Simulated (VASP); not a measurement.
# TiC (Fm-3m) in VASP: single point with revPBE

Aim: the single point of TiC with revPBE.

Program: VASP 6.6.1. These are calculated values, not measurements. Logs are shortened: lines on timing, memory, paths and dates and some standing lists are left out, and cuts for length are marked.

### 1 The cell of the first run

Symmetry: Fm-3m, No. 225, cubic system. Conventional cell: a = 4.319 Å, b = 4.319 Å, c = 4.319 Å, α = 90.00°, β = 90.00°, γ = 90.00°. Ti (site symmetry m-3m) has 6 C at 2.16 Å within 2.9 Å. C (site symmetry m-3m) has 6 Ti at 2.16 Å within 2.9 Å.

### 2 Single point, revPBE

File INCAR:

```
SYSTEM = TiC
PREC = Accurate ; ENCUT = 600
EDIFF = 1E-6 ; ISMEAR = 1
SIGMA = 0.1 ; LREAL = .False.
LASPH = .True. ; NELM = 120
ALGO = Normal ; ISIF = 2
LWAVE = .False. ; LCHARG = .False.
GGA = RE ; NBANDS = 15
GGA_COMPAT = .False.
```

File KPOINTS:

```
Automatic mesh
0
Gamma
  13 13 13
  0 0 0
```

File POSCAR:

```
TiC
1.0
    0.0000000000      2.1593000000      2.1593000000
    2.1593000000      0.0000000000      2.1593000000
    2.1593000000      2.1593000000      0.0000000000
Ti C
1 1
Direct
    0.0000000000      0.0000000000      0.0000000000
    0.5000000000      0.5000000000      0.5000000000
```

Potentials or basis: VASP PAW PBE potentials, release 64 (Ti_sv, C).

Launch:

```bash
$ cat potpaw_PBE.64/Ti_sv/POTCAR potpaw_PBE.64/C/POTCAR > POTCAR
$ mpirun -np 1 vasp_std > vasp.out
```

OUTCAR:

```text
SYSTEM = TiC
   PREC = Accurate
   ENCUT = 600
   EDIFF = 1E-6
   ISMEAR = 1
   LREAL = .False.
   LASPH = .True.
   NELM = 120
   ISIF = 2
   GGA = RE

 ion  position               nearest neighbor table
   1  0.000  0.000  0.000-   2 2.16   2 2.16   2 2.16   2 2.16   2 2.16   2 2.16
   2  0.500  0.500  0.500-   1 2.16   1 2.16   1 2.16   1 2.16   1 2.16   1 2.16

  LATTYP: Found a face centered cubic cell.
 ALAT       =     4.3186000000

  Lattice vectors:

 A1 = (   0.0000000000,   2.1593000000,   2.1593000000)
 A2 = (   2.1593000000,   0.0000000000,   2.1593000000)
 A3 = (   2.1593000000,   2.1593000000,   0.0000000000)

Analysis of symmetry for initial positions (statically):
=====================================================================
 Subroutine PRICEL returns:
 Original cell was already a primitive cell.

 Routine SETGRP: Setting up the symmetry group for a
 face centered cubic supercell.

 Subroutine GETGRP returns: Found 48 space group operations
 (whereof 48 operations were pure point group operations)
 out of a pool of 48 trial point group operations.

The static configuration has the point symmetry O_h .

Analysis of symmetry for dynamics (positions and initial velocities):
=====================================================================
 Subroutine PRICEL returns:
 Original cell was already a primitive cell.

 Routine SETGRP: Setting up the symmetry group for a
 face centered cubic supercell.

 Subroutine GETGRP returns: Found 48 space group operations
 (whereof 48 operations were pure point group operations)
 out of a pool of 48 trial point group operations.

The dynamic configuration has the point symmetry O_h .

 Subroutine INISYM returns: Found 48 space group operations
 (whereof 48 operations are pure point group operations),
 and found     1 'primitive' translations

----------------------------------------------------------------------------------------

                                     Primitive cell

  volume of cell :      20.1358

  direct lattice vectors                    reciprocal lattice vectors
     0.000000000  2.159300000  2.159300000    -0.231556523  0.231556523  0.231556523
     2.159300000  0.000000000  2.159300000     0.231556523 -0.231556523  0.231556523
     2.159300000  2.159300000  0.000000000     0.231556523  0.231556523 -0.231556523

  length of vectors
     3.053711345  3.053711345  3.053711345     0.401067663  0.401067663  0.401067663

  position of ions in fractional coordinates (direct lattice)
     0.000000000  0.000000000  0.000000000
     0.500000000  0.500000000  0.500000000

  ion indices of the primitive-cell ions
   primitive index   ion index
                 1           1
                 2           2

----------------------------------------------------------------------------------------

 KPOINTS: Automatic mesh

Automatic generation of k-mesh.
 Grid dimensions read from file:
 generate k-points for:   13   13   13

 Generating k-lattice:

  Cartesian coordinates                     Fractional coordinates (reciprocal lattice)
    -0.017812040  0.017812040  0.017812040     0.076923077  0.000000000  0.000000000
     0.017812040 -0.017812040  0.017812040     0.000000000  0.076923077  0.000000000
     0.017812040  0.017812040 -0.017812040     0.000000000  0.000000000  0.076923077

  Length of vectors
     0.030851359  0.030851359  0.030851359

  Shift w.r.t. Gamma in fractional coordinates (k-lattice)
     0.000000000  0.000000000  0.000000000

 Subroutine IBZKPT returns following result:
 ===========================================

 Found     84 irreducible k-points:

 Following reciprocal coordinates:
            Coordinates               Weight
  0.000000  0.000000  0.000000      1.000000
  0.076923  0.000000  0.000000      8.000000
  0.153846  0.000000  0.000000      8.000000
  0.230769  0.000000  0.000000      8.000000
  0.307692  0.000000  0.000000      8.000000
  0.384615  0.000000  0.000000      8.000000
[... 16 lines left out ...]
  0.384615  0.153846  0.000000     24.000000
  0.461538  0.153846  0.000000     24.000000
 [... further k-points ...]
   k-points           NKPTS =     84   k-points in BZ     NKDIM =     84   number of bands    NBANDS=     15
   number of dos      NEDOS =    301   number of ions     NIONS =      2
   total plane-waves  NPLWV =  13824
   dimension x,y,z NGX =    24 NGY =   24 NGZ =   24
   dimension x,y,z NGXF=    48 NGYF=   48 NGZF=   48
   ions per type =               1   1
   NGX,Y,Z   is equivalent  to a cutoff of  13.07, 13.07, 13.07 a.u.
   NGXF,Y,Z  is equivalent  to a cutoff of  26.13, 26.13, 26.13 a.u.
 SYSTEM =  TiC
   PREC   = accura    normal or accurate (medium, high low for compatibility)
   ISTART =      0    job   : 0-new  1-cont  2-samecut
   ICHARG =      2    charge: 1-file 2-atom 10-const
   ISPIN  =      1    spin polarized calculation?
   LNONCOLLINEAR =      F non collinear calculations
   LSORBIT =      F    spin-orbit coupling
   LASPH  =      T    aspherical Exc in radial PAW
   ENCUT  =  600.0 eV  44.10 Ry    6.64 a.u.   6.10  6.10  6.10*2*pi/ulx,y,z
   NELM   =    120;   NELMIN=  2; NELMDL= -5     # of ELM steps
   EDIFF  = 0.1E-05   stopping-criterion for ELM
   LREAL  =      F    real-space projection
   EDIFFG = 0.1E-04   stopping-criterion for IOM
   NSW    =      0    number of steps for IOM
   IBRION =     -1    ionic relax: 0-MD 1-quasi-New 2-CG
   NFREE  =      0    steps in history (QN), initial steepest desc. (CG)
   ISIF   =      2    stress and relaxation
   ISYM   =      2    0-nonsym 1-usesym 2-fastsym
   POTIM  = 0.5000    time-step for ionic-motion
   TEBEG  =    0.0;   TEEND  =   0.0 temperature during run
   PSTRESS=    0.0 pullay stress
   NELECT =      16.0000    total number of electrons
   NUPDOWN=      -1.0000    fix difference up-down
   EMIN   =  10.00;   EMAX   =-10.00  energy-range for DOS
   EFERMI =   0.00;   METHOD = LEGACY
   ISMEAR =     1;   SIGMA  =   0.10  broadening in eV -4-tet -1-fermi 0-gaus
   EFERMI_NEDOS =   21; number of points for ismear=-14 and -15
   IALGO  =     38    algorithm
   IMIX   =      4    mixing-type and parameters
     AMIX     =   0.40;   BMIX     =  1.00
     AMIX_MAG =   1.60;   BMIX_MAG =  1.00
  volume/ion in A,a.u.               =      10.07        67.94
  Fermi-wavevector in a.u.,A,eV,Ry     =   1.516323  2.865436 31.283015  2.299237
  Thomas-Fermi vector in A             =   2.625728
   LORBIT       =      0    0 simple, 1 ext, 2 COOP (PROOUT), +10 PAW based schemes
   GGA     = RE    functional components
   LHFCALC =     F    Hartree Fock is set to
   AEXX    =    0.0000 exact exchange contribution
   IVDW    =     0    specifies the selected vdW correction
   LEPSILON=     F    determine dielectric tensor
   LRPA    =     F    only Hartree local field effects (RPA)
 non-spin polarized calculation
 Methfessel and Paxton  Order N= 1 SIGMA  =   0.10
  energy-cutoff  :      600.00
  volume of cell :       20.14
 maximum number of plane-waves:       686
   NGX = 13   NGY = 13   NGZ = 13

 number of electron      16.0000002 magnetization

 Free energy of the ion-electron system (eV)
  ---------------------------------------------------
  ext. energy  EPLUGINS =         0.00000000
  ---------------------------------------------------
  free energy    TOTEN  =       -17.95996055 eV

  energy without entropy =      -17.95977993  energy(sigma->0) =      -17.95990035

 E-fermi :   9.6489     XC(G=0): -12.6748

 val. band max:        9.5440702615   @ k =   0.4615   0.4615   0.0000
 cond. band min:       9.6521694544   @ k =   0.3846   0.3077   0.0000
 fundamental gap:      0.1080991929
 Fermi energy:         9.6488872724

 k-point     1 :       0.0000    0.0000    0.0000
  band No.  band energies     occupation
      1     -47.0648      2.00000
      2     -23.0344      2.00000
      3     -23.0344      2.00000
      4     -23.0344      2.00000
      5      -2.8850      2.00000
      6      10.3125     -0.00000
      7      10.3125     -0.00000
      8      10.3125     -0.00000
      9      11.2952     -0.00000
     10      11.2952     -0.00000
     11      11.2952     -0.00000
     12      11.3294     -0.00000
     13      11.3294     -0.00000
     14      20.2033      0.00000
     15      23.6568      0.00000

 k-point     2 :       0.0769    0.0000    0.0000
  band No.  band energies     occupation
      1     -47.0605      2.00000
      2     -23.0647      2.00000
      3     -23.0373      2.00000
      4     -23.0373      2.00000
      5      -2.7503      2.00000
      6       9.6773      0.53947
      7       9.9353     -0.00039
      8       9.9353     -0.00039
      9      10.6244     -0.00000
     10      10.6244     -0.00000
     11      11.6215     -0.00000
     12      12.5745      0.00000
     13      12.5745      0.00000
     14      20.4431      0.00000
     15      23.7091      0.00000

 k-point     3 :       0.1538    0.0000    0.0000
  band No.  band energies     occupation
      1     -47.0487      2.00000
      2     -23.1479      2.00000
      3     -23.0451      2.00000
      4     -23.0451      2.00000
      5      -2.3583      2.00000
      6       8.5036      2.00000
      7       8.9484      2.00000
      8       8.9484      2.00000
      9      10.8480     -0.00000
     10      10.8480     -0.00000
     11      12.0129      0.00000
     12      13.9019      0.00000
     13      13.9019      0.00000
     14      20.9387      0.00000
     15      23.7142      0.00000
[... 343 lines left out ...]
 k-point    23 :       0.3846    0.1538    0.0000
  band No.  band energies     occupation
      1     -46.9994      2.00000
      2     -23.4062      2.00000
      3     -23.1168      2.00000
      4     -23.1120      2.00000
      5      -0.5769      2.00000
      6       5.4014      2.00000
      7       7.0840      2.00000
      8       7.7411      2.00000
      9      11.0288     -0.00000
     10      12.4573      0.00000
     11      13.3641      0.00000
     12      15.2792      0.00000
     13      16.8352      0.00000
     14      20.9736      0.00000
     15      24.6602      0.00000

 k-point    24 :       0.4615    0.1538    0.0000
  band No.  band energies     occupation
      1     -46.9878      2.00000
      2     -23.4746      2.00000
      3     -23.1386      2.00000
      4     -23.1129      2.00000
      5       0.0543      2.00000
      6       4.6885      2.00000
      7       6.7072      2.00000
      8       7.2577      2.00000
      9      11.6303     -0.00000
     10      12.6688      0.00000
     11      13.5288      0.00000
     12      16.2058      0.00000
     13      16.9517      0.00000
     14      20.1457      0.00000
     15      24.4708      0.00000

 [... further k-points ...]
[... 5 lines left out ...]
  --------------------------------------------------------------------------------------
  -------------------------------------------------------------------------------------
  Total        0.7528830      0.7528830      0.7528830      0.0000000     -0.0000000     -0.0000000
  in kB       59.9058351     59.9058351     59.9058351      0.0000000     -0.0000000     -0.0000000
  external PRESSURE =      59.9058351 kB  Pullay stress =       0.0000000 kB

 VOLUME and BASIS-vectors are now :
 -----------------------------------------------------------------------------
  energy-cutoff  :      600.00
  volume of cell :       20.14
      direct lattice vectors                 reciprocal lattice vectors
     0.000000000  2.159300000  2.159300000    -0.231556523  0.231556523  0.231556523
     2.159300000  0.000000000  2.159300000     0.231556523 -0.231556523  0.231556523
     2.159300000  2.159300000  0.000000000     0.231556523  0.231556523 -0.231556523

 POSITION                                       TOTAL-FORCE (eV/Angst)
 -----------------------------------------------------------------------------------
      0.00000      0.00000      0.00000         0.000000      0.000000      0.000000
      2.15930      2.15930      2.15930         0.000000      0.000000      0.000000
 -----------------------------------------------------------------------------------
    total drift:                                0.000000     -0.000000     -0.000000

  FREE ENERGIE OF THE ION-ELECTRON SYSTEM (eV)
  ---------------------------------------------------
  free  energy   TOTEN  =       -17.9599605520 eV

  energy  without entropy=      -17.9597799322  energy(sigma->0) =      -17.95990035
```

It took 37 s on 1 thread of Intel Xeon 8481C, shared host; peak memory 0.16 GiB.

Results:

| Item | Value |
| --- | --- |
| Free energy | -17.9600 eV |
| Pressure | 6.0 GPa |
| Band gap on the k mesh | zero (bands 8 and 9 overlap by 1.09 eV) |

Levels at points of the mesh, in eV from the Fermi level:
| k point | band 6 | band 7 | band 8 | band 9 | band 10 | band 11 |
| --- | --- | --- | --- | --- | --- | --- |
| (0.00, 0.00, 0.00) | 0.66 | 0.66 | 0.66 | 1.65 | 1.65 | 1.65 |

Caveat: the cell stands under pressure; the PAW data sets were made with another functional, which shifts forces and pressure a little.

The gap in the log of VASP goes by the Fermi energy; the results here count the filled bands.